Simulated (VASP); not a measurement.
Input of a VASP 6.6.1 run:

File INCAR:

```
ALGO = Normal
EDIFF = 1E-6
ENCUT = 600
GGA = PS
GGA_COMPAT = False
ISIF = 2
ISMEAR = 0
ISPIN = 2
LASPH = True
LCHARG = False
LDAU = True
LDAUJ = 0 0
LDAUL = 2 -1
LDAUPRINT = 1
LDAUTYPE = 2
LDAUU = 7 0
LMAXMIX = 4
LORBIT = 11
LREAL = False
LWAVE = False
MAGMOM = 2.88 -2.91 0.07 0.04
NBANDS = 27
NELM = 200
PREC = Accurate
SIGMA = 0.05
```

File KPOINTS:

```
k-points
0
Gamma
  8 8 8
```

Contents of POSCAR:

```
CoO
1.0
    0.0000000000      3.0160008800      0.0000000000
    3.0160008800      0.0000000000      0.0000000000
    3.0160008800      3.0160008800     -4.2145007200
Co O
2 2
Direct
    0.0000000000      0.0000000000      0.0000000000
    0.0000000000      0.0000000000      0.5000000000
    0.5000000000      0.5000000000      0.5000000000
    0.5000000000      0.5000000000      0.0000000000
```

Potentials or basis: VASP PAW PBE potentials, release 64 (Co, O).

Launch:

```sh
$ cat potpaw_PBE.64/Co/POTCAR potpaw_PBE.64/O/POTCAR > POTCAR
$ mpirun -np 1 vasp_std > vasp.out
```

**Question.** Estimate the band gap on the k mesh.

**Answer.** 2.02 eV.

**Question.** What does it give for the pressure?

**Answer.** -4.3 GPa.

Eigenvalues of the final occupation matrices:
```tsv
site	spin	trace	eigenvalues
site 1 d	1	5.01	0.98 0.98 0.98 1.03 1.03
site 1 d	2	2.18	0.03 0.09 0.11 0.98 0.98
site 2 d	1	2.18	0.03 0.09 0.11 0.98 0.98
site 2 d	2	5.01	0.98 0.98 0.98 1.03 1.03
```

Caveat: the stress differs along the axes, from -9 to 5 GPa; the PAW data sets were made with another functional, which shifts forces and pressure a little. A k mesh can miss the band edges.

The PBEsol+U single point behind this (4 atoms in its input) took 4.1 min of wall time on one MPI rank of virtual AMD Turin. The host was shared with other jobs.
